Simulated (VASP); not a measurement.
# Si2Ge (P4_2/mnm) in VASP: further runs

Si2Ge is run at these levels: PBE; tasks: relaxation of cell and atoms, single point.

Everything below comes from runs of VASP 6.6.1. Logs are shortened: lines on timing, memory, paths and dates and some standing lists are left out, and cuts for length are marked.

### Step 1. The cell of the first run

Symmetry: P4_2/mnm, No. 136, tetragonal system. Conventional cell: a = 5.155 Å, b = 5.155 Å, c = 3.547 Å, α = 90.00°, β = 90.00°, γ = 90.00°. Si (site symmetry m2m) has 3 Ge at 2.22 to 2.27 Å and 1 Si at 2.85 Å within 2.9 Å. Ge (site symmetry mmm) has 6 Si at 2.22 to 2.27 Å within 2.9 Å.

The cell was generated, and may not be a known phase.

### Step 2. Relaxation of cell and atoms, PBE

INCAR reads:

```
SYSTEM = Si2Ge
ALGO     = Normal         ! electronic algorithm
EDIFF    = 1E-7           ! SCF threshold, eV
EDIFFG   = -0.08          ! ionic threshold
ENCUT    = 500            ! plane-wave cutoff, eV
GGA      = PE             ! functional
GGA_COMPAT= .FALSE.      
IBRION   = 2              ! ionic algorithm
ISIF     = 3              ! what is computed and relaxed
ISMEAR   = 0              ! smearing method
LASPH    = .TRUE.         ! aspherical terms in the spheres
LCHARG   = .FALSE.        ! write CHGCAR
LREAL    = .FALSE.        ! projectors in reciprocal space
LWAVE    = .FALSE.        ! write WAVECAR
NELM     = 120            ! most SCF steps
NELMIN   = 4            
NSW      = 36             ! ionic steps
PREC     = Accurate       ! precision mode
SIGMA    = 0.2            ! smearing width, eV
```

KPOINTS reads:

```
k-points
0
G
  3 3 5
  0 0 0
```

POSCAR reads:

```
Si2Ge
1.0
    5.1554307200      0.0000000000      0.0000000000
    0.0000000000      5.1554307200      0.0000000000
    0.0000000000      0.0000000000      3.5473165600
Si Ge
4 2
Direct
    0.1952949100      0.8047050900      0.0000000000
    0.6952949100      0.6952949100      0.5000000000
    0.8047050900      0.1952949100      0.0000000000
    0.3047050900      0.3047050900      0.5000000000
    0.5000000000      0.5000000000      0.0000000000
    0.0000000000      0.0000000000      0.5000000000
```

Potentials or basis: VASP PAW PBE potentials, release 64 (Si, Ge_d).

Run with:

```
cat potpaw_PBE.64/Si/POTCAR potpaw_PBE.64/Ge_d/POTCAR > POTCAR
mpirun -np 1 vasp_std > vasp.out
```

OUTCAR:

```text
SYSTEM = Si2Ge
   EDIFF = 1E-7
   EDIFFG = -0.08
   ENCUT = 500
   GGA = PE
   IBRION = 2
   ISIF = 3
   ISMEAR = 0
   LASPH = .TRUE.
   LREAL = .FALSE.
   NELM = 120
   NELMIN = 4
   NSW = 36
   PREC = Accurate

 ion  position               nearest neighbor table
   1  0.195  0.805  0.000-   5 2.22   6 2.27   6 2.27   3 2.85
   2  0.695  0.695  0.500-   6 2.22   5 2.27   5 2.27   4 2.85
   3  0.805  0.195  0.000-   5 2.22   6 2.27   6 2.27   1 2.85
   4  0.305  0.305  0.500-   6 2.22   5 2.27   5 2.27   2 2.85
   5  0.500  0.500  0.000-   1 2.22   3 2.22   2 2.27   4 2.27   2 2.27   4 2.27
   6  0.000  0.000  0.500-   2 2.22   4 2.22   3 2.27   1 2.27   1 2.27   3 2.27

  LATTYP: Found a simple tetragonal cell.
 ALAT       =     5.1554307200
 C/A-ratio  =     0.6880737523

  Lattice vectors:

 A1 = (   5.1554307200,   0.0000000000,   0.0000000000)
 A2 = (   0.0000000000,   5.1554307200,   0.0000000000)
 A3 = (   0.0000000000,   0.0000000000,   3.5473165600)

Analysis of symmetry for initial positions (statically):
=====================================================================
 Subroutine PRICEL returns:
 Original cell was already a primitive cell.

 Routine SETGRP: Setting up the symmetry group for a
 simple tetragonal supercell.

 Subroutine GETGRP returns: Found 16 space group operations
 (whereof  8 operations were pure point group operations)
 out of a pool of 16 trial point group operations.

The static configuration has the point symmetry D_2h.
 The point group associated with its full space group is D_4h.

Analysis of symmetry for dynamics (positions and initial velocities):
=====================================================================
 Subroutine PRICEL returns:
 Original cell was already a primitive cell.

 Routine SETGRP: Setting up the symmetry group for a
 simple tetragonal supercell.

 Subroutine GETGRP returns: Found 16 space group operations
 (whereof  8 operations were pure point group operations)
 out of a pool of 16 trial point group operations.

The dynamic configuration has the point symmetry D_2h.
 The point group associated with its full space group is D_4h.

 Subroutine INISYM returns: Found 16 space group operations
 (whereof  8 operations are pure point group operations),
 and found     1 'primitive' translations

----------------------------------------------------------------------------------------

                                     Primitive cell

  volume of cell :      94.2822

  direct lattice vectors                    reciprocal lattice vectors
     5.155430720  0.000000000  0.000000000     0.193970214  0.000000000  0.000000000
     0.000000000  5.155430720  0.000000000     0.000000000  0.193970214  0.000000000
     0.000000000  0.000000000  3.547316560     0.000000000  0.000000000  0.281903231

  length of vectors
     5.155430720  5.155430720  3.547316560     0.193970214  0.193970214  0.281903231

  position of ions in fractional coordinates (direct lattice)
     0.195294910  0.804705090  0.000000000
     0.695294910  0.695294910  0.500000000
     0.804705090  0.195294910  0.000000000
     0.304705090  0.304705090  0.500000000
     0.500000000  0.500000000  0.000000000
     0.000000000  0.000000000  0.500000000

  ion indices of the primitive-cell ions
   primitive index   ion index
                 1           1
                 2           2
                 3           3
                 4           4
                 5           5
                 6           6

----------------------------------------------------------------------------------------

 KPOINTS: k-points

Automatic generation of k-mesh.
 Grid dimensions read from file:
 generate k-points for:    3    3    5

 Generating k-lattice:

  Cartesian coordinates                     Fractional coordinates (reciprocal lattice)
     0.064656738  0.000000000  0.000000000     0.333333333  0.000000000  0.000000000
     0.000000000  0.064656738  0.000000000     0.000000000  0.333333333  0.000000000
     0.000000000  0.000000000  0.056380646     0.000000000  0.000000000  0.200000000

  Length of vectors
     0.064656738  0.064656738  0.056380646

  Shift w.r.t. Gamma in fractional coordinates (k-lattice)
     0.000000000  0.000000000  0.000000000

 Subroutine IBZKPT returns following result:
 ===========================================

 Found      9 irreducible k-points:

 Following reciprocal coordinates:
            Coordinates               Weight
  0.000000  0.000000  0.000000      1.000000
  0.333333  0.000000  0.000000      4.000000
  0.333333  0.333333  0.000000      4.000000
  0.000000  0.000000  0.200000      2.000000
  0.333333  0.000000  0.200000      8.000000
  0.333333  0.333333  0.200000      8.000000
  0.000000  0.000000  0.400000      2.000000
  0.333333  0.000000  0.400000      8.000000
  0.333333  0.333333  0.400000      8.000000
   k-points           NKPTS =      9   k-points in BZ     NKDIM =      9   number of bands    NBANDS=     26
   number of dos      NEDOS =    301   number of ions     NIONS =      6
   total plane-waves  NPLWV =  44800
   dimension x,y,z NGX =    40 NGY =   40 NGZ =   28
   dimension x,y,z NGXF=    80 NGYF=   80 NGZF=   56
   ions per type =               4   2
   NGX,Y,Z   is equivalent  to a cutoff of  12.90, 12.90, 13.12 a.u.
   NGXF,Y,Z  is equivalent  to a cutoff of  25.80, 25.80, 26.24 a.u.
 SYSTEM =  Si2Ge
   PREC   = accura    normal or accurate (medium, high low for compatibility)
   ISTART =      0    job   : 0-new  1-cont  2-samecut
   ICHARG =      2    charge: 1-file 2-atom 10-const
   ISPIN  =      1    spin polarized calculation?
   LNONCOLLINEAR =      F non collinear calculations
   LSORBIT =      F    spin-orbit coupling
   LASPH  =      T    aspherical Exc in radial PAW
   ENCUT  =  500.0 eV  36.75 Ry    6.06 a.u.   9.40  9.40  6.47*2*pi/ulx,y,z
   NELM   =    120;   NELMIN=  4; NELMDL= -5     # of ELM steps
   EDIFF  = 0.1E-06   stopping-criterion for ELM
   LREAL  =      F    real-space projection
   EDIFFG = -.8E-01   stopping-criterion for IOM
   NSW    =     36    number of steps for IOM
   IBRION =      2    ionic relax: 0-MD 1-quasi-New 2-CG
   NFREE  =      1    steps in history (QN), initial steepest desc. (CG)
   ISIF   =      3    stress and relaxation
   ISYM   =      2    0-nonsym 1-usesym 2-fastsym
   POTIM  = 0.5000    time-step for ionic-motion
   TEBEG  =    0.0;   TEEND  =   0.0 temperature during run
   PSTRESS=    0.0 pullay stress
   NELECT =      44.0000    total number of electrons
   NUPDOWN=      -1.0000    fix difference up-down
   EMIN   =  10.00;   EMAX   =-10.00  energy-range for DOS
   EFERMI =   0.00;   METHOD = LEGACY
   ISMEAR =     0;   SIGMA  =   0.20  broadening in eV -4-tet -1-fermi 0-gaus
   EFERMI_NEDOS =   21; number of points for ismear=-14 and -15
   IALGO  =     38    algorithm
   IMIX   =      4    mixing-type and parameters
     AMIX     =   0.40;   BMIX     =  1.00
     AMIX_MAG =   1.60;   BMIX_MAG =  1.00
  volume/ion in A,a.u.               =      15.71       106.04
  Fermi-wavevector in a.u.,A,eV,Ry     =   1.269840  2.399650 21.939318  1.612494
  Thomas-Fermi vector in A             =   2.402860
   LORBIT       =      0    0 simple, 1 ext, 2 COOP (PROOUT), +10 PAW based schemes
   GGA     = PE    functional components
   LHFCALC =     F    Hartree Fock is set to
   AEXX    =    0.0000 exact exchange contribution
   IVDW    =     0    specifies the selected vdW correction
   LEPSILON=     F    determine dielectric tensor
   LRPA    =     F    only Hartree local field effects (RPA)
 conjugate gradient relaxation of ions
 non-spin polarized calculation
 Gauss-broadening in eV      SIGMA  =   0.20
  energy-cutoff  :      500.00
  volume of cell :       94.28
 maximum number of plane-waves:      2410
 NGX is ok and might be reduce to    40
   NGX = 19   NGY = 19   NGZ = 13

--------------------------------------- Ionic step        1  -------------------------------------------

 number of electron      43.9999998 magnetization

 Free energy of the ion-electron system (eV)
  ---------------------------------------------------
  ext. energy  EPLUGINS =         0.00000000
  ---------------------------------------------------
  free energy    TOTEN  =       -22.69277519 eV

  energy without entropy =      -22.64849772  energy(sigma->0) =      -22.67063646

 E-fermi :   8.8172     XC(G=0): -11.0808

 val. band max:        8.7702891065   @ k =   0.3333   0.3333   0.4000
 cond. band min:       8.8403935426   @ k =   0.0000   0.0000   0.0000
 fundamental gap:      0.0701044361
 Fermi energy:         8.8171569861

 k-point     1 :       0.0000    0.0000    0.0000
  band No.  band energies     occupation
      1     -16.2966      2.00000
      2     -16.2790      2.00000
      3     -16.2189      2.00000
      4     -16.2189      2.00000
      5     -16.1597      2.00000
      6     -16.1597      2.00000
[... 660 lines left out ...]
 POSITION                                       TOTAL-FORCE (eV/Angst)
 -----------------------------------------------------------------------------------
      1.11044      4.57965      0.00000        -0.168375      0.168375      0.000000
      3.95548      3.95548      1.99081        -0.168375     -0.168375      0.000000
      4.57965      1.11044      3.98163         0.168375     -0.168375      0.000000
      1.73460      1.73460      1.99081         0.168375      0.168375     -0.000000
      2.84504      2.84504      3.98163        -0.000000      0.000000      0.000000
     -0.00000      0.00000      1.99081        -0.000000      0.000000      0.000000
 -----------------------------------------------------------------------------------
    total drift:                               -0.000000      0.000000      0.000000

  FREE ENERGIE OF THE ION-ELECTRON SYSTEM (eV)
  ---------------------------------------------------
  free  energy   TOTEN  =       -25.6750235754 eV

  energy  without entropy=      -25.6125227800  energy(sigma->0) =      -25.64377318

--------------------------------------- Ionic step        5  -------------------------------------------

 number of electron      43.9999947 magnetization

 Free energy of the ion-electron system (eV)
  ---------------------------------------------------
  ext. energy  EPLUGINS =         0.00000000
  ---------------------------------------------------
  free energy    TOTEN  =       -25.69323926 eV

  energy without entropy =      -25.63166794  energy(sigma->0) =      -25.66245360

 E-fermi :   5.4623     XC(G=0):  -9.7153

 val. band max:        5.3671625968   @ k =   0.0000   0.0000   0.4000
 cond. band min:       5.4845923539   @ k =   0.3333   0.0000   0.2000
 fundamental gap:      0.1174297570
 Fermi energy:         5.4622874190

 k-point     1 :       0.0000    0.0000    0.0000
  band No.  band energies     occupation
      1     -19.2692      2.00000
      2     -19.2638      2.00000
      3     -19.2358      2.00000
      4     -19.2358      2.00000
      5     -19.2138      2.00000
      6     -19.2131      2.00000
[... 272 lines left out ...]
 POSITION                                       TOTAL-FORCE (eV/Angst)
 -----------------------------------------------------------------------------------
      1.10920      4.61341      0.00000        -0.053368      0.053368      0.000000
      3.97051      3.97051      1.97382        -0.053368     -0.053368      0.000000
      4.61341      1.10920      0.00000         0.053368     -0.053368      0.000000
      1.75210      1.75210      1.97382         0.053368      0.053368      0.000000
      2.86131      2.86131      0.00000        -0.000000     -0.000000      0.000000
      5.72261      0.00000      1.97382        -0.000000     -0.000000      0.000000
 -----------------------------------------------------------------------------------
    total drift:                               -0.000000      0.000000     -0.000000

  FREE ENERGIE OF THE ION-ELECTRON SYSTEM (eV)
  ---------------------------------------------------
  free  energy   TOTEN  =       -25.6932392592 eV

  energy  without entropy=      -25.6316679444  energy(sigma->0) =      -25.66245360

 reached required accuracy - stopping structural energy minimisation
```

Wall time 76 s (1 thread of Intel Xeon 8481C, shared host); peak memory 0.21 GiB.

What came out:

```yaml
Free_energy: -25.6932 eV
Relaxed_volume: 21.55 Å³/atom
Relaxed_cell: a = 5.723 Å, b = 5.723 Å, c = 3.948 Å, α = 90.00°, β = 90.00°, γ = 90.00°
Space_group_after_relaxing_to_0.1_Å: P4_2/mnm (No. 136)
Energy_gained_by_relaxing: 500.1 meV/atom
Ionic_steps: 5
Pressure_after_relaxing: -0.1 GPa
Largest_force_after_relaxing: 0.075 eV/Å
Band_gap_on_the_k_mesh: zero (bands 22 and 23 overlap by 1.44 eV)
```

Forces on the atoms (eV/Å):
```
Si  -0.053  0.053  0.000
Si  -0.053 -0.053  0.000
Si   0.053 -0.053  0.000
Si   0.053  0.053  0.000
Ge   0.000  0.000  0.000
Ge   0.000  0.000  0.000
```

The path:
```
step  energy change (eV)  largest force (eV/Å)  pressure (GPa)  volume (Å³)
   1              0.0000                0.0311           36.45        94.28
   2             -2.4255                0.2294           -6.53       151.92
   3             -2.9818                0.2375            0.34       128.16
   4             -2.9822                0.2381            0.01       128.91
   5             -3.0005                0.0755           -0.07       129.28
```

Final structure:
```
Si Ge
1.0
     5.72261    0.00000    0.00000
     0.00000    5.72261    0.00000
     0.00000    0.00000    3.94763
Si Ge
4 2
Direct
  0.19383 0.80617 0.00000
  0.69383 0.69383 0.50000
  0.80617 0.19383 0.00000
  0.30617 0.30617 0.50000
  0.50000 0.50000 0.00000
  0.00000 0.00000 0.50000
```

Caveat: the k points lie up to 0.37 Å⁻¹ apart in the final cell, too coarse for converged energies and pressures of a metal; the volume moved by over 15 % at a fixed basis, so the end points are rough; the highest band is partly filled, so the run has too few bands; the relaxation stopped at a loose force limit of 0.08 eV/Å, so its end isn't a converged minimum.

### Step 3. Single point, PBE

This run uses another cell than the first one, of 21.38 Å³/atom.

INCAR reads:

```
PREC = Accurate
ENCUT = 500
EDIFF = 1E-6
ISMEAR = 0
SIGMA = 0.2
LREAL = F
LASPH = T
NELM = 120
ALGO = Normal
ISIF = 2
LWAVE = F
LCHARG = F
GGA = PE
NBANDS = 31
GGA_COMPAT = F
```

KPOINTS reads:

```
Automatic mesh
0
Gamma
  3 3 5
```

POSCAR reads:

```
Si2Ge
1.0
    5.7065956694      0.0000000000      0.0000000000
    0.0000000000      5.7065956694      0.0000000000
    0.0000000000      0.0000000000      3.9389246579
Si Ge
4 2
Direct
    0.1929597191      0.8070402809      0.0000000000
    0.6929597191      0.6929597191      0.5000000000
    0.8070402809      0.1929597191      0.0000000000
    0.3070402809      0.3070402809      0.5000000000
    0.5000000000      0.5000000000      0.0000000000
    0.0000000000      0.0000000000      0.5000000000
```

Potentials or basis: VASP PAW PBE potentials, release 64 (Si, Ge_d).

Run with:

```
cat potpaw_PBE.64/Si/POTCAR potpaw_PBE.64/Ge_d/POTCAR > POTCAR
mpirun -np 1 vasp_std > vasp.out
```

It took 23 s on 1 thread of Intel Xeon 8481C, shared host; peak memory 0.22 GiB.

The run converged. Its results:

| Quantity | Value |
| --- | --- |
| Free energy | -25.7208 eV |
| Pressure | 0.5 GPa |
| Largest force | 0.022 eV/Å |
| Band gap on the k mesh | zero (bands 22 and 23 overlap by 1.46 eV) |

Forces in eV/Å, atoms in the order of the input:
```
Si  -0.016  0.016  0.000
Si  -0.016 -0.016  0.000
Si   0.016 -0.016  0.000
Si   0.016  0.016  0.000
Ge   0.000  0.000  0.000
Ge   0.000  0.000  0.000
```

Stress tensor (GPa, compression positive):
```
0.59 0.00 0.00
0.00 0.59 0.00
0.00 0.00 0.27
```

Levels at points of the mesh, in eV from the Fermi level:
```tsv
k point	band 19	band 20	band 21	band 22	band 23	band 24	band 25	band 26
(0.00, 0.00, 0.00)	-3.15	-1.98	-1.53	0.02	0.46	1.14	1.14	2.27
```

Caveat: the k points lie up to 0.37 Å⁻¹ apart, too coarse for converged energies and pressures of a metal.

The gap in the log of VASP goes by the Fermi energy; the results here count the filled bands.